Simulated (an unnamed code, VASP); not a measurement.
Ca2S: VASP beside the unnamed code

```xyz
6
Lattice="0.0000 4.5276 4.5276 4.5276 0.0000 4.5276 4.5276 4.5276 0.0000" Properties=species:S:1:pos:R:3 pbc="T T T"
Ca    5.6595    5.6595    5.6595
Ca    5.6595    3.3957    3.3957
Ca    3.3957    3.3957    5.6595
Ca    3.3957    5.6595    3.3957
S     0.0000    0.0000    0.0000
S     2.2638    2.2638    2.2638
```

Alike in both runs: functional PBE; k mesh 8 × 8 × 8; occupations gaussian, width 0.1 eV; no spin polarisation.

The unnamed code relaxed the structure, and its values are those at the end. VASP's run is a single point on that final structure, the one shown.

|  | VASP | unnamed code |
| --- | --- | --- |
| version | VASP 6.6.1 | unnamed code |
| potentials or method | VASP PAW PBE potentials, release 64 (Ca_sv, S) | scalar-relativistic, plane waves, PAW |
| plane-wave cutoff (eV) | 520 | 420 |
| valence electrons in the cell | 52 | 52 |

|  | VASP | unnamed code | unnamed code less VASP |
| --- | --- | --- | --- |
| gap on the k mesh at the Fermi level (eV) | none | none | - |
| pressure (GPa) | 0.0 | 0.0 | -0.01 |

A gap of «none» marks a metal or a gap that the smearing closes. The functional is the same, so the differences come from potentials, cutoffs and numerics.

Run times:

|  | VASP | unnamed code |
| --- | --- | --- |
| wall time | not given | 30 s |
| run on | 1 core | 1 thread |
| processor | Intel Xeon 6975P-C (Granite Rapids) | Intel Xeon Platinum 8375C (Ice Lake) |
| launch command | `mpirun -np 1 vasp_std > vasp.out` | `dft run input.yaml --threads 1 --pin off --max-ram 2560MiB --backend cpu --events-out ev --progress --plain --runs-dir out` |

Each run was timed once on a host shared with other jobs, which can slow it. The unnamed code's time covers its whole relaxation, of 5 steps. The unnamed code was a development build. These times show the scale of the cost.
